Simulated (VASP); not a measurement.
# MgSc3Ru2 (P4/mmm) in VASP: single point with LDA

Aim: the single point of MgSc3Ru2 with LDA.

Everything below comes from runs of VASP 6.6.1. Logs are shortened: lines on timing, memory, paths and dates and some standing lists are left out, and cuts for length are marked.

### Step 1. The cell of the first run

Symmetry: P4/mmm, No. 123, tetragonal system. The conventional cell has a = 3.241 Å, b = 3.241 Å, c = 10.834 Å, α = 90.00°, β = 90.00°, γ = 90.00°. Mg (site symmetry 4/mmm) has 4 Mg at 3.24 Å and 8 Sc at 3.26 Å and 2 Ru at 3.76 Å within 4.3 Å. Within 3.7 Å of Sc (site symmetry 4/mmm) lie 8 Ru at 2.83 Å and 6 Sc at 3.09 to 3.24 Å. Sc (site symmetry 4mm) has 4 Ru at 2.71 Å and 5 Sc at 3.09 to 3.24 Å and 4 Mg at 3.26 Å within 3.6 Å. Ru (site symmetry 4mm) has 8 Sc at 2.71 to 2.83 Å and 5 Ru at 3.24 to 3.31 Å within 3.6 Å.

### Step 2. Single point, LDA

INCAR reads:

```
  PREC = Accurate
  ENCUT = 600
  EDIFF = 1E-6
  ISMEAR = -1
  SIGMA = 0.15
  LREAL = False
  LASPH = True
  NELM = 120
  ALGO = Normal
  ISIF = 2
  LWAVE = False
  LCHARG = False
  NBANDS = 40
  GGA_COMPAT = False
```

KPOINTS reads:

```
regular mesh
0
Gamma
  7 7 2
```

POSCAR reads:

```
MgSc3Ru2
1.0
    3.2410900000      0.0000000000      0.0000000000
    0.0000000000      3.2410900000      0.0000000000
    0.0000000000      0.0000000000     10.8343500000
Mg Sc Ru
1 3 2
Direct
    0.5000000000      0.5000000000      0.5000000000
    0.0000000000      0.0000000000      0.0000000000
    0.0000000000      0.0000000000      0.7145500000
    0.0000000000      0.0000000000      0.2854500000
    0.5000000000      0.5000000000      0.8473600000
    0.5000000000      0.5000000000      0.1526400000
```

Potentials or basis: VASP PAW LDA potentials, release 64 (Mg, Sc_sv, Ru_pv).

Command:

```
$ cat potpaw_LDA.64/Mg/POTCAR potpaw_LDA.64/Sc_sv/POTCAR potpaw_LDA.64/Ru_pv/POTCAR > POTCAR
$ mpirun -np 1 vasp_std > vasp.out
```

OUTCAR:

```text
PREC = Accurate
   ENCUT = 600
   EDIFF = 1E-6
   ISMEAR = -1
   LREAL = False
   LASPH = True
   NELM = 120
   ISIF = 2

 ion  position               nearest neighbor table
   1  0.500  0.500  0.500-   3 3.26   4 3.26   3 3.26   4 3.26   3 3.26   4 3.26   3 3.26   4 3.26

   2  0.000  0.000  0.000-   5 2.83   6 2.83   5 2.83   6 2.83   5 2.83   6 2.83   5 2.83   6 2.83
                             3 3.09   4 3.09
   3  0.000  0.000  0.715-   5 2.71   5 2.71   5 2.71   5 2.71   2 3.09   1 3.26   1 3.26   1 3.26
                             1 3.26
   4  0.000  0.000  0.285-   6 2.71   6 2.71   6 2.71   6 2.71   2 3.09   1 3.26   1 3.26   1 3.26
                             1 3.26
   5  0.500  0.500  0.847-   3 2.71   3 2.71   3 2.71   3 2.71   2 2.83   2 2.83   2 2.83   2 2.83
                             6 3.31
   6  0.500  0.500  0.153-   4 2.71   4 2.71   4 2.71   4 2.71   2 2.83   2 2.83   2 2.83   2 2.83
                             5 3.31

  LATTYP: Found a simple tetragonal cell.
 ALAT       =     3.2410900000
 C/A-ratio  =     3.3428105977

  Lattice vectors:

 A1 = (   3.2410900000,   0.0000000000,   0.0000000000)
 A2 = (   0.0000000000,   3.2410900000,   0.0000000000)
 A3 = (   0.0000000000,   0.0000000000,  10.8343500000)

Analysis of symmetry for initial positions (statically):
=====================================================================
 Subroutine PRICEL returns:
 Original cell was already a primitive cell.

 Routine SETGRP: Setting up the symmetry group for a
 simple tetragonal supercell.

 Subroutine GETGRP returns: Found 16 space group operations
 (whereof 16 operations were pure point group operations)
 out of a pool of 16 trial point group operations.

The static configuration has the point symmetry D_4h.

Analysis of symmetry for dynamics (positions and initial velocities):
=====================================================================
 Subroutine PRICEL returns:
 Original cell was already a primitive cell.

 Routine SETGRP: Setting up the symmetry group for a
 simple tetragonal supercell.

 Subroutine GETGRP returns: Found 16 space group operations
 (whereof 16 operations were pure point group operations)
 out of a pool of 16 trial point group operations.

The dynamic configuration has the point symmetry D_4h.

 Subroutine INISYM returns: Found 16 space group operations
 (whereof 16 operations are pure point group operations),
 and found     1 'primitive' translations

----------------------------------------------------------------------------------------

                                     Primitive cell

  volume of cell :     113.8112

  direct lattice vectors                    reciprocal lattice vectors
     3.241090000  0.000000000  0.000000000     0.308538177  0.000000000  0.000000000
     0.000000000  3.241090000  0.000000000     0.000000000  0.308538177  0.000000000
     0.000000000  0.000000000 10.834350000     0.000000000  0.000000000  0.092299030

  length of vectors
     3.241090000  3.241090000 10.834350000     0.308538177  0.308538177  0.092299030

  position of ions in fractional coordinates (direct lattice)
     0.500000000  0.500000000  0.500000000
     0.000000000  0.000000000  0.000000000
     0.000000000  0.000000000  0.714550000
     0.000000000  0.000000000  0.285450000
     0.500000000  0.500000000  0.847360000
     0.500000000  0.500000000  0.152640000

  ion indices of the primitive-cell ions
   primitive index   ion index
                 1           1
                 2           2
                 3           3
                 4           4
                 5           5
                 6           6

----------------------------------------------------------------------------------------

 KPOINTS: regular mesh

Automatic generation of k-mesh.
 Grid dimensions read from file:
 generate k-points for:    7    7    2

 Generating k-lattice:

  Cartesian coordinates                     Fractional coordinates (reciprocal lattice)
     0.044076882  0.000000000  0.000000000     0.142857143  0.000000000  0.000000000
     0.000000000  0.044076882  0.000000000     0.000000000  0.142857143  0.000000000
     0.000000000  0.000000000  0.046149515     0.000000000  0.000000000  0.500000000

  Length of vectors
     0.044076882  0.044076882  0.046149515

  Shift w.r.t. Gamma in fractional coordinates (k-lattice)
     0.000000000  0.000000000  0.000000000

 Subroutine IBZKPT returns following result:
 ===========================================

 Found     20 irreducible k-points:

 Following reciprocal coordinates:
            Coordinates               Weight
  0.000000  0.000000  0.000000      1.000000
  0.142857  0.000000  0.000000      4.000000
  0.285714  0.000000  0.000000      4.000000
  0.428571  0.000000  0.000000      4.000000
  0.142857  0.142857  0.000000      4.000000
  0.285714  0.142857  0.000000      8.000000
[... 12 lines left out ...]
  0.428571  0.285714  0.500000      8.000000
  0.428571  0.428571  0.500000      4.000000
   k-points           NKPTS =     20   k-points in BZ     NKDIM =     20   number of bands    NBANDS=     40
   number of dos      NEDOS =    301   number of ions     NIONS =      6
   total plane-waves  NPLWV =  70560
   dimension x,y,z NGX =    28 NGY =   28 NGZ =   90
   dimension x,y,z NGXF=    56 NGYF=   56 NGZF=  180
   ions per type =               1   3   2
   NGX,Y,Z   is equivalent  to a cutoff of  14.36, 14.36, 13.81 a.u.
   NGXF,Y,Z  is equivalent  to a cutoff of  28.72, 28.72, 27.62 a.u.
 SYSTEM =  unknown system
   PREC   = accura    normal or accurate (medium, high low for compatibility)
   ISTART =      0    job   : 0-new  1-cont  2-samecut
   ICHARG =      2    charge: 1-file 2-atom 10-const
   ISPIN  =      1    spin polarized calculation?
   LNONCOLLINEAR =      F non collinear calculations
   LSORBIT =      F    spin-orbit coupling
   LASPH  =      T    aspherical Exc in radial PAW
   ENCUT  =  600.0 eV  44.10 Ry    6.64 a.u.   6.47  6.47 21.64*2*pi/ulx,y,z
   NELM   =    120;   NELMIN=  2; NELMDL= -5     # of ELM steps
   EDIFF  = 0.1E-05   stopping-criterion for ELM
   LREAL  =      F    real-space projection
   EDIFFG = 0.1E-04   stopping-criterion for IOM
   NSW    =      0    number of steps for IOM
   IBRION =     -1    ionic relax: 0-MD 1-quasi-New 2-CG
   NFREE  =      0    steps in history (QN), initial steepest desc. (CG)
   ISIF   =      2    stress and relaxation
   ISYM   =      2    0-nonsym 1-usesym 2-fastsym
   POTIM  = 0.5000    time-step for ionic-motion
   TEBEG  =    0.0;   TEEND  =   0.0 temperature during run
   PSTRESS=    0.0 pullay stress
   NELECT =      63.0000    total number of electrons
   NUPDOWN=      -1.0000    fix difference up-down
   EMIN   =  10.00;   EMAX   =-10.00  energy-range for DOS
   EFERMI =   0.00;   METHOD = LEGACY
   ISMEAR =    -1;   SIGMA  =   0.15  broadening in eV -4-tet -1-fermi 0-gaus
   EFERMI_NEDOS =   21; number of points for ismear=-14 and -15
   IALGO  =     38    algorithm
   IMIX   =      4    mixing-type and parameters
     AMIX     =   0.40;   BMIX     =  1.00
     AMIX_MAG =   1.60;   BMIX_MAG =  1.00
  volume/ion in A,a.u.               =      18.97       128.01
  Fermi-wavevector in a.u.,A,eV,Ry     =   1.344188  2.540147 24.583568  1.806841
  Thomas-Fermi vector in A             =   2.472202
   LORBIT       =      0    0 simple, 1 ext, 2 COOP (PROOUT), +10 PAW based schemes
   GGA     = CA    functional components
   LHFCALC =     F    Hartree Fock is set to
   AEXX    =    0.0000 exact exchange contribution
   IVDW    =     0    specifies the selected vdW correction
   LEPSILON=     F    determine dielectric tensor
   LRPA    =     F    only Hartree local field effects (RPA)
 non-spin polarized calculation
  energy-cutoff  :      600.00
  volume of cell :      113.81
 maximum number of plane-waves:      3843
 NGX is ok and might be reduce to    28

 number of electron      62.9999990 magnetization

 Free energy of the ion-electron system (eV)
  ---------------------------------------------------
  ext. energy  EPLUGINS =         0.00000000
  ---------------------------------------------------
  free energy    TOTEN  =       -46.20707649 eV

  energy without entropy =      -45.91938239  energy(sigma->0) =      -46.06322944

 E-fermi :   5.5831     XC(G=0): -11.2206

 val. band max:        5.5731171520   @ k =   0.1429   0.1429   0.0000
 cond. band min:       5.6170362684   @ k =   0.4286   0.0000   0.5000
 fundamental gap:      0.0439191164
 Fermi energy:         5.5831266108

 k-point     1 :       0.0000    0.0000    0.0000
  band No.  band energies     occupation
      1     -42.8184      2.00000
      2     -42.8179      2.00000
      3     -42.4908      2.00000
      4     -36.0455      2.00000
      5     -36.0181      2.00000
      6     -36.0138      2.00000
[... 32 lines left out ...]
     39       8.1746      0.00000
     40       8.3263      0.00000

 k-point     2 :       0.1429    0.0000    0.0000
  band No.  band energies     occupation
      1     -42.8141      2.00000
      2     -42.8135      2.00000
      3     -42.4861      2.00000
      4     -36.0465      2.00000
      5     -36.0278      2.00000
      6     -36.0265      2.00000
[... 32 lines left out ...]
     39       8.2026      0.00000
     40       8.2868      0.00000

 k-point     3 :       0.2857    0.0000    0.0000
  band No.  band energies     occupation
      1     -42.8046      2.00000
      2     -42.8038      2.00000
      3     -42.4756      2.00000
      4     -36.0604      2.00000
      5     -36.0592      2.00000
      6     -36.0488      2.00000
[... 681 lines left out ...]
  band No.  band energies     occupation
      1     -42.7803      2.00000
      2     -42.7796      2.00000
      3     -42.4510      2.00000
      4     -36.0872      2.00000
      5     -36.0855      2.00000
      6     -36.0588      2.00000
[... 32 lines left out ...]
     39       7.6077      0.00000
     40       7.9651      0.00000

 k-point    20 :       0.4286    0.4286    0.5000
  band No.  band energies     occupation
      1     -42.7710      2.00000
      2     -42.7704      2.00000
      3     -42.4420      2.00000
      4     -36.0894      2.00000
      5     -36.0880      2.00000
      6     -36.0846      2.00000
[... 32 lines left out ...]
     39       7.8529      0.00000
     40       8.1242      0.00000

------------------------ aborting loop because EDIFF is reached ----------------------------------------

  FORCE on cell =-STRESS in cart. coord.  units (eV):
  Direction    XX          YY          ZZ          XY          YZ          ZX
  --------------------------------------------------------------------------------------
  -------------------------------------------------------------------------------------
  Total       -4.4235336     -4.4235336     -4.4321470      0.0000000     -0.0000000      0.0000000
  in kB      -62.2722952    -62.2722952    -62.3935499      0.0000000     -0.0000000      0.0000000
  external PRESSURE =     -62.3127134 kB  Pullay stress =       0.0000000 kB

 VOLUME and BASIS-vectors are now :
 -----------------------------------------------------------------------------
  energy-cutoff  :      600.00
  volume of cell :      113.81
      direct lattice vectors                 reciprocal lattice vectors
     3.241090000  0.000000000  0.000000000     0.308538177  0.000000000  0.000000000
     0.000000000  3.241090000  0.000000000     0.000000000  0.308538177  0.000000000
     0.000000000  0.000000000 10.834350000     0.000000000  0.000000000  0.092299030

 POSITION                                       TOTAL-FORCE (eV/Angst)
 -----------------------------------------------------------------------------------
      1.62054      1.62054      5.41718         0.000000      0.000000     -0.000000
      0.00000      0.00000      0.00000         0.000000      0.000000     -0.000000
      0.00000      0.00000      7.74168         0.000000      0.000000      0.333282
      0.00000      0.00000      3.09267         0.000000      0.000000     -0.333282
      1.62054      1.62054      9.18059         0.000000     -0.000000     -0.020443
      1.62054      1.62054      1.65376        -0.000000     -0.000000      0.020443
 -----------------------------------------------------------------------------------
    total drift:                                0.000000     -0.000000      0.000000

  FREE ENERGIE OF THE ION-ELECTRON SYSTEM (eV)
  ---------------------------------------------------
  free  energy   TOTEN  =       -46.2070764897 eV

  energy  without entropy=      -45.9193823851  energy(sigma->0) =      -46.06322944
```

It took 2.3 min on 1 thread of Intel Xeon (Emerald Rapids), shared host; peak memory 0.27 GiB.

Results:

| Quantity | Value |
| --- | --- |
| Free energy | -46.2071 eV |
| Pressure | -6.2 GPa |
| Largest force | 0.333 eV/Å |
| Band gap on the k mesh | zero (an odd number of electrons rules out a gap without spin polarisation) |

Forces on the atoms (eV/Å):
```
Mg   0.000  0.000  0.000
Sc   0.000  0.000  0.000
Sc   0.000  0.000  0.333
Sc   0.000  0.000 -0.333
Ru   0.000  0.000 -0.020
Ru   0.000  0.000  0.020
```

Caveat: the cell stands under tension.

The gap in the log of VASP goes by the Fermi energy; the results here count the filled bands.